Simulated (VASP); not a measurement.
# AlRu (Pm-3m) in VASP: single point with LDA

Aim: the single point of AlRu with LDA.

Program: VASP 6.6.1. These are calculated values, not measurements. Logs are shortened: lines on timing, memory, paths and dates and some standing lists are left out, and cuts for length are marked.

## (1) The cell of the first run

It takes space group Pm-3m (No. 221, cubic). Conventional cell: a = 2.954 Å, b = 2.954 Å, c = 2.954 Å, α = 90.00°, β = 90.00°, γ = 90.00°. Ru (site symmetry m-3m) has 8 Al at 2.56 Å and 6 Ru at 2.95 Å within 3.4 Å. Al (site symmetry m-3m) has 8 Ru at 2.56 Å and 6 Al at 2.95 Å within 3.4 Å.

## (2) Single point, LDA

The input, POSCAR:

```
AlRu
1.0
    2.9538694694      0.0000000000      0.0000000000
    0.0000000000      2.9538694694      0.0000000000
    0.0000000000      0.0000000000      2.9538694694
Ru Al
1 1
Direct
    0.0000000000      0.0000000000      0.0000000000
    0.5000000000      0.5000000000      0.5000000000
```

The input, INCAR.step1:

```
SYSTEM = AlRu
ALGO     = Normal         ! electronic algorithm
EDIFF    = 1E-6           ! SCF threshold, eV
ENCUT    = 400            ! plane-wave cutoff, eV
GGA_COMPAT= .False.      
ISIF     = 2              ! what is computed and relaxed
ISMEAR   = 0              ! smearing method
LASPH    = .True.         ! aspherical terms in the spheres
LCHARG   = .True.         ! write CHGCAR
LMAXMIX  = 4              ! l up to which the mixer works
LORBIT   = 11             ! projections on sites
LREAL    = .False.        ! projectors in reciprocal space
LWAVE    = .False.        ! write WAVECAR
NBANDS   = 16             ! bands
NEDOS    = 2001           ! points of the DOS
NELM     = 120            ! most SCF steps
PREC     = Accurate       ! precision mode
SIGMA    = 0.1            ! smearing width, eV
```

The input, KPOINTS.step1:

```
k-points
0
Gamma
  14 14 14
  0 0 0
```

The input, INCAR.step2:

```
SYSTEM = AlRu
ALGO     = Normal         ! electronic algorithm
EDIFF    = 1E-6           ! SCF threshold, eV
ENCUT    = 400            ! plane-wave cutoff, eV
GGA_COMPAT= .False.      
ICHARG   = 11             ! starting density
ISIF     = 2              ! what is computed and relaxed
ISMEAR   = -5             ! smearing method
LASPH    = .True.         ! aspherical terms in the spheres
LCHARG   = .False.        ! write CHGCAR
LMAXMIX  = 4              ! l up to which the mixer works
LORBIT   = 11             ! projections on sites
LREAL    = .False.        ! projectors in reciprocal space
LWAVE    = .False.        ! write WAVECAR
NBANDS   = 16             ! bands
NEDOS    = 2001           ! points of the DOS
NELM     = 120            ! most SCF steps
PREC     = Accurate       ! precision mode
SIGMA    = 0.1            ! smearing width, eV
```

The input, KPOINTS.step2:

```
k-points
0
Gamma
  21 21 21
  0 0 0
```

Potentials or basis: VASP PAW LDA potentials, release 64 (Ru_pv, Al).

On the command line:

```console
$ cat potpaw_LDA.64/Ru_pv/POTCAR potpaw_LDA.64/Al/POTCAR > POTCAR
$ cp INCAR.step1 INCAR
$ cp KPOINTS.step1 KPOINTS
$ mpirun -np 1 vasp_std > vasp.out
$ cp INCAR.step2 INCAR
$ cp KPOINTS.step2 KPOINTS
$ mpirun -np 1 vasp_std > vasp.out
```

OUTCAR:

```text
SYSTEM = AlRu
   EDIFF = 1E-6
   ENCUT = 400
   ICHARG = 11
   ISIF = 2
   ISMEAR = -5
   LASPH = .True.
   LORBIT = 11
   LREAL = .False.
   NELM = 120
   PREC = Accurate

 ion  position               nearest neighbor table
   1  0.000  0.000  0.000-   2 2.56   2 2.56   2 2.56   2 2.56   2 2.56   2 2.56   2 2.56   2 2.56

   2  0.500  0.500  0.500-   1 2.56   1 2.56   1 2.56   1 2.56   1 2.56   1 2.56   1 2.56   1 2.56

  LATTYP: Found a simple cubic cell.
 ALAT       =     2.9538694694

  Lattice vectors:

 A1 = (   2.9538694694,   0.0000000000,   0.0000000000)
 A2 = (   0.0000000000,   2.9538694694,   0.0000000000)
 A3 = (   0.0000000000,   0.0000000000,   2.9538694694)

Analysis of symmetry for initial positions (statically):
=====================================================================
 Subroutine PRICEL returns:
 Original cell was already a primitive cell.

 Routine SETGRP: Setting up the symmetry group for a
 simple cubic supercell.

 Subroutine GETGRP returns: Found 48 space group operations
 (whereof 48 operations were pure point group operations)
 out of a pool of 48 trial point group operations.

The static configuration has the point symmetry O_h .

Analysis of symmetry for dynamics (positions and initial velocities):
=====================================================================
 Subroutine PRICEL returns:
 Original cell was already a primitive cell.

 Routine SETGRP: Setting up the symmetry group for a
 simple cubic supercell.

 Subroutine GETGRP returns: Found 48 space group operations
 (whereof 48 operations were pure point group operations)
 out of a pool of 48 trial point group operations.

The dynamic configuration has the point symmetry O_h .

 Subroutine INISYM returns: Found 48 space group operations
 (whereof 48 operations are pure point group operations),
 and found     1 'primitive' translations

----------------------------------------------------------------------------------------

                                     Primitive cell

  volume of cell :      25.7735

  direct lattice vectors                    reciprocal lattice vectors
     2.953869469  0.000000000  0.000000000     0.338538994  0.000000000  0.000000000
     0.000000000  2.953869469  0.000000000     0.000000000  0.338538994  0.000000000
     0.000000000  0.000000000  2.953869469     0.000000000  0.000000000  0.338538994

  length of vectors
     2.953869469  2.953869469  2.953869469     0.338538994  0.338538994  0.338538994

  position of ions in fractional coordinates (direct lattice)
     0.000000000  0.000000000  0.000000000
     0.500000000  0.500000000  0.500000000

  ion indices of the primitive-cell ions
   primitive index   ion index
                 1           1
                 2           2

----------------------------------------------------------------------------------------

 KPOINTS: k-points

Automatic generation of k-mesh.
 Grid dimensions read from file:
 generate k-points for:   21   21   21

 Generating k-lattice:

  Cartesian coordinates                     Fractional coordinates (reciprocal lattice)
     0.016120904  0.000000000  0.000000000     0.047619048  0.000000000  0.000000000
     0.000000000  0.016120904  0.000000000     0.000000000  0.047619048  0.000000000
     0.000000000  0.000000000  0.016120904     0.000000000  0.000000000  0.047619048

  Length of vectors
     0.016120904  0.016120904  0.016120904

  Shift w.r.t. Gamma in fractional coordinates (k-lattice)
     0.000000000  0.000000000  0.000000000

 TETIRR: Found   4601 inequivalent tetrahedra from    55566

 Subroutine IBZKPT returns following result:
 ===========================================

 Found    286 irreducible k-points:

 Following reciprocal coordinates:
            Coordinates               Weight
  0.000000  0.000000  0.000000      1.000000
  0.047619  0.000000  0.000000      6.000000
  0.095238  0.000000  0.000000      6.000000
  0.142857  0.000000  0.000000      6.000000
  0.190476  0.000000  0.000000      6.000000
  0.238095  0.000000  0.000000      6.000000
[... 16 lines left out ...]
  0.142857  0.095238  0.000000     24.000000
  0.190476  0.095238  0.000000     24.000000
 [... further k-points ...]
   k-points           NKPTS =    286   k-points in BZ     NKDIM =    286   number of bands    NBANDS=     16
   number of dos      NEDOS =   2001   number of ions     NIONS =      2
   total plane-waves  NPLWV =   8000
   dimension x,y,z NGX =    20 NGY =   20 NGZ =   20
   dimension x,y,z NGXF=    40 NGYF=   40 NGZF=   40
   ions per type =               1   1
   NGX,Y,Z   is equivalent  to a cutoff of  11.26, 11.26, 11.26 a.u.
   NGXF,Y,Z  is equivalent  to a cutoff of  22.51, 22.51, 22.51 a.u.
 SYSTEM =  AlRu
   PREC   = accura    normal or accurate (medium, high low for compatibility)
   ISTART =      0    job   : 0-new  1-cont  2-samecut
   ICHARG =     11    charge: 1-file 2-atom 10-const
   ISPIN  =      1    spin polarized calculation?
   LNONCOLLINEAR =      F non collinear calculations
   LSORBIT =      F    spin-orbit coupling
   LASPH  =      T    aspherical Exc in radial PAW
   ENCUT  =  400.0 eV  29.40 Ry    5.42 a.u.   4.82  4.82  4.82*2*pi/ulx,y,z
   NELM   =    120;   NELMIN=  2; NELMDL=  0     # of ELM steps
   EDIFF  = 0.1E-05   stopping-criterion for ELM
   LREAL  =      F    real-space projection
   EDIFFG = 0.1E-04   stopping-criterion for IOM
   NSW    =      0    number of steps for IOM
   IBRION =     -1    ionic relax: 0-MD 1-quasi-New 2-CG
   NFREE  =      0    steps in history (QN), initial steepest desc. (CG)
   ISIF   =      2    stress and relaxation
   ISYM   =      2    0-nonsym 1-usesym 2-fastsym
   POTIM  = 0.5000    time-step for ionic-motion
   TEBEG  =    0.0;   TEEND  =   0.0 temperature during run
   PSTRESS=    0.0 pullay stress
   NELECT =      17.0000    total number of electrons
   NUPDOWN=      -1.0000    fix difference up-down
   EMIN   =  10.00;   EMAX   =-10.00  energy-range for DOS
   EFERMI =   0.00;   METHOD = LEGACY
   ISMEAR =    -5;   SIGMA  =   0.10  broadening in eV -4-tet -1-fermi 0-gaus
   EFERMI_NEDOS =   21; number of points for ismear=-14 and -15
   IALGO  =     38    algorithm
   IMIX   =      4    mixing-type and parameters
     AMIX     =   0.40;   BMIX     =  1.00
     AMIX_MAG =   1.60;   BMIX_MAG =  1.00
  volume/ion in A,a.u.               =      12.89        86.96
  Fermi-wavevector in a.u.,A,eV,Ry     =   1.425060  2.692973 27.630660  2.030796
  Thomas-Fermi vector in A             =   2.545485
   LORBIT       =     11    0 simple, 1 ext, 2 COOP (PROOUT), +10 PAW based schemes
   GGA     = CA    functional components
   LHFCALC =     F    Hartree Fock is set to
   AEXX    =    0.0000 exact exchange contribution
   IVDW    =     0    specifies the selected vdW correction
   LEPSILON=     F    determine dielectric tensor
   LRPA    =     F    only Hartree local field effects (RPA)
 non-spin polarized calculation
 Fermi weights with tetrahedron method with Bloechl corrections
  energy-cutoff  :      400.00
  volume of cell :       25.77
 maximum number of plane-waves:       480
 NGX is ok and might be reduce to    20

 number of electron      16.9999994 magnetization

 Free energy of the ion-electron system (eV)
  ---------------------------------------------------
  ext. energy  EPLUGINS =         0.00000000
  ---------------------------------------------------
  free energy    TOTEN  =       -16.18119966 eV

  energy without entropy =      -16.18119966  energy(sigma->0) =      -16.18119966

 E-fermi :  11.0561     XC(G=0): -12.9895

 val. band max:       11.1221336337   @ k =   0.3810   0.3810   0.2857
 cond. band min:      11.0547449860   @ k =   0.1429   0.0952   0.0476
 fundamental gap:     -0.0673886476
 Fermi energy:        11.0561235712

 k-point     1 :       0.0000    0.0000    0.0000
  band No.  band energies     occupation
      1     -30.5155      2.00000
      2     -30.5155      2.00000
      3     -30.5155      2.00000
      4       1.1788      2.00000
      5       7.2599      2.00000
      6       7.2599      2.00000
[... 8 lines left out ...]
     15      22.7513      0.00000
     16      26.7035      0.00000

 k-point     2 :       0.0476    0.0000    0.0000
  band No.  band energies     occupation
      1     -30.5211      2.00000
      2     -30.5151      2.00000
      3     -30.5151      2.00000
      4       1.2240      2.00000
      5       7.2760      2.00000
      6       7.2781      2.00000
[... 8 lines left out ...]
     15      22.7514      0.00000
     16      26.8384      0.00000

 k-point     3 :       0.0952    0.0000    0.0000
  band No.  band energies     occupation
      1     -30.5372      2.00000
      2     -30.5137      2.00000
      3     -30.5137      2.00000
      4       1.3588      2.00000
      5       7.3234      2.00000
      6       7.3272      2.00000
[... 8 lines left out ...]
     15      22.9470      0.00000
     16      27.2567      0.00000

 k-point     4 :       0.1429    0.0000    0.0000
  band No.  band energies     occupation
      1     -30.5626      2.00000
      2     -30.5116      2.00000
      3     -30.5116      2.00000
      4       1.5800      2.00000
      5       7.3904      2.00000
      6       7.3993      2.00000
[... 8 lines left out ...]
     15      23.4196      0.00000
     16      27.9755      0.00000

 k-point     5 :       0.1905    0.0000    0.0000
  band No.  band energies     occupation
      1     -30.5945      2.00000
      2     -30.5088      2.00000
      3     -30.5088      2.00000
      4       1.8828      2.00000
      5       7.4382      2.00000
      6       7.4990      2.00000
[... 8 lines left out ...]
     15      23.8171      0.00000
     16      28.9517      0.00000

 k-point     6 :       0.2381    0.0000    0.0000
  band No.  band energies     occupation
      1     -30.6303      2.00000
      2     -30.5059      2.00000
      3     -30.5059      2.00000
      4       2.2608      2.00000
      5       7.4289      2.00000
      6       7.6157      2.00000
[... 8 lines left out ...]
     15      24.1192      0.00000
     16      28.0822      0.00000
[... 267 lines left out ...]
 k-point    21 :       0.4762    0.0476    0.0000
  band No.  band energies     occupation
      1     -30.7595      2.00000
      2     -30.5001      2.00000
      3     -30.4942      2.00000
      4       4.9271      2.00000
      5       5.6711      2.00000
      6       8.1181      2.00000
[... 8 lines left out ...]
     15      23.8037      0.00000
     16      24.2268      0.00000

 k-point    22 :       0.0952    0.0952    0.0000
  band No.  band energies     occupation
      1     -30.5365      2.00000
      2     -30.5343      2.00000
      3     -30.5119      2.00000
      4       1.5363      2.00000
      5       7.3833      2.00000
      6       7.4030      2.00000
[... 8 lines left out ...]
     15      23.2036      0.00000
     16      27.7209      0.00000

 k-point    23 :       0.1429    0.0952    0.0000
  band No.  band energies     occupation
      1     -30.5604      2.00000
      2     -30.5330      2.00000
      3     -30.5098      2.00000
      4       1.7542      2.00000
      5       7.4470      2.00000
      6       7.4837      2.00000
[... 8 lines left out ...]
     15      23.6903      0.00000
     16      28.3154      0.00000

 k-point    24 :       0.1905    0.0952    0.0000
  band No.  band energies     occupation
      1     -30.5924      2.00000
      2     -30.5302      2.00000
      3     -30.5070      2.00000
      4       2.0522      2.00000
      5       7.5029      2.00000
      6       7.5797      2.00000
[... 8 lines left out ...]
     15      24.2051      0.00000
     16      28.2862      0.00000

 [... further k-points ...]

------------------------ aborting loop because EDIFF is reached ----------------------------------------

  FORCE on cell =-STRESS in cart. coord.  units (eV):
  Direction    XX          YY          ZZ          XY          YZ          ZX
  --------------------------------------------------------------------------------------
  -------------------------------------------------------------------------------------
  Total       -0.0443428     -0.0443428     -0.0443428     -0.0000000      0.0000000     -0.0000000
  in kB       -2.7565098     -2.7565098     -2.7565098     -0.0000000      0.0000000     -0.0000000
  external PRESSURE =      -2.7565098 kB  Pullay stress =       0.0000000 kB

 VOLUME and BASIS-vectors are now :
 -----------------------------------------------------------------------------
  energy-cutoff  :      400.00
  volume of cell :       25.77
      direct lattice vectors                 reciprocal lattice vectors
     2.953869469  0.000000000  0.000000000     0.338538994  0.000000000  0.000000000
     0.000000000  2.953869469  0.000000000     0.000000000  0.338538994  0.000000000
     0.000000000  0.000000000  2.953869469     0.000000000  0.000000000  0.338538994

 POSITION                                       TOTAL-FORCE (eV/Angst)
 -----------------------------------------------------------------------------------
      0.00000      0.00000      0.00000         0.000000      0.000000      0.000000
      1.47693      1.47693      1.47693         0.000000      0.000000      0.000000
 -----------------------------------------------------------------------------------
    total drift:                                0.000000      0.000000      0.000000

  FREE ENERGIE OF THE ION-ELECTRON SYSTEM (eV)
  ---------------------------------------------------
  free  energy   TOTEN  =       -16.1811996620 eV

  energy  without entropy=      -16.1811996620  energy(sigma->0) =      -16.18119966

 total charge

# of ion       s       p       d       tot
------------------------------------------
    1        0.352   6.264   6.250  12.866
    2        0.402   0.444   0.000   0.846
--------------------------------------------------
tot          0.755   6.707   6.250  13.712
```

Wall time 61 s (1 thread of Intel Xeon (Emerald Rapids), shared host); peak memory 0.19 GiB.

Results:

```
Valence electrons inside the program's atomic spheres : Ru 12.87; Al 0.85
```
